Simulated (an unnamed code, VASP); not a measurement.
## One calculation of SnO, two programs

The input INCAR:

```
SYSTEM = SnO
PREC = Accurate
ENCUT = 520
EDIFF = 1E-6
ISMEAR = 0
SIGMA = 0.15
LREAL = .False.
LASPH = .True.
NELM = 100
ALGO = Normal
ISIF = 2
LWAVE = .False.
LCHARG = .False.
GGA = PS
IVDW = 12
NBANDS = 28
```

File KPOINTS:

```
Automatic mesh
0
Gamma
  14 14 12
  0 0 0
```

Contents of POSCAR:

```
SnO
1.0
    3.8540886645      0.0000000000      0.0000000000
    0.0000000000      3.8540886645      0.0000000000
    0.0000000000      0.0000000000      4.7061646161
Sn O
2 2
Direct
    0.0000000000      0.5000000000      0.2385000000
    0.5000000000      0.0000000000      0.7615000000
    0.0000000000      0.0000000000      0.0000000000
    0.5000000000      0.5000000000      0.0000000000
```

Input for the unnamed code:

```yaml
crystal:
  lattice:
    - [3.8540886645, 0.0, 0.0]
    - [0.0, 3.8540886645, 0.0]
    - [0.0, 0.0, 4.7061646161]
  atoms:
    - { symbol: Sn, position: [0.0, 0.5, 0.2385] }
    - { symbol: Sn, position: [0.5, 0.0, 0.7615] }
    - { symbol: O, position: [0.0, 0.0, 0.0] }
    - { symbol: O, position: [0.5, 0.5, 0.0] }
basis:
  ecutwfc: 420
kpoints:
  mp_grid: { grid: [14, 14, 12] }
hamiltonian:
  xc: pbesol
  dispersion: d3bj
scf:
  occupations: { method: gaussian, width: 0.15 }
output:
  forces: true
  stress: true
  eigenvalues: true
```

Alike in both runs: task single point; functional PBEsol; dispersion D3(BJ); k mesh 14 × 14 × 12; occupations gaussian, width 0.15 eV; no spin polarisation.

|  | VASP | unnamed code |
| --- | --- | --- |
| version | VASP 6.6.1 | unnamed code |
| potentials or method | VASP PAW PBE potentials, release 64 (Sn_d, O) | scalar-relativistic, plane waves, PAW |
| plane-wave cutoff (eV) | 520 | 420 |
| valence electrons in the cell | 40 | 40 |

The unnamed code gave:

| Property | Result |
| --- | --- |
| pressure (GPa) | -2.7 |
| traceless stress, the component that is largest in VASP (GPa) | 1.63 |
| rms of the force components (eV/Å) | 0.092 |

Q: Which values does VASP return?

A: Pressure (GPa): -2.5; traceless stress, the component that is largest in VASP (GPa): 1.63; rms of the force components (eV/Å): 0.126.

VASP's potentials were made for PBE, not for PBEsol. Atom by atom the forces differ by 0.035 eV/Å (rms over components).

Time and hardware:

- unnamed code: 24 s of wall time on 1 thread of an Arm Neoverse V1, started by `dft run input.yaml --threads 1 --pin off --max-ram 2560MiB --backend cpu --events-out ev --progress --plain --runs-dir out`.

Each run was timed once on a host shared with other jobs, which can slow it. A run may also have computed things that aren't shown. The unnamed code was a development build. These times show the scale of the cost.
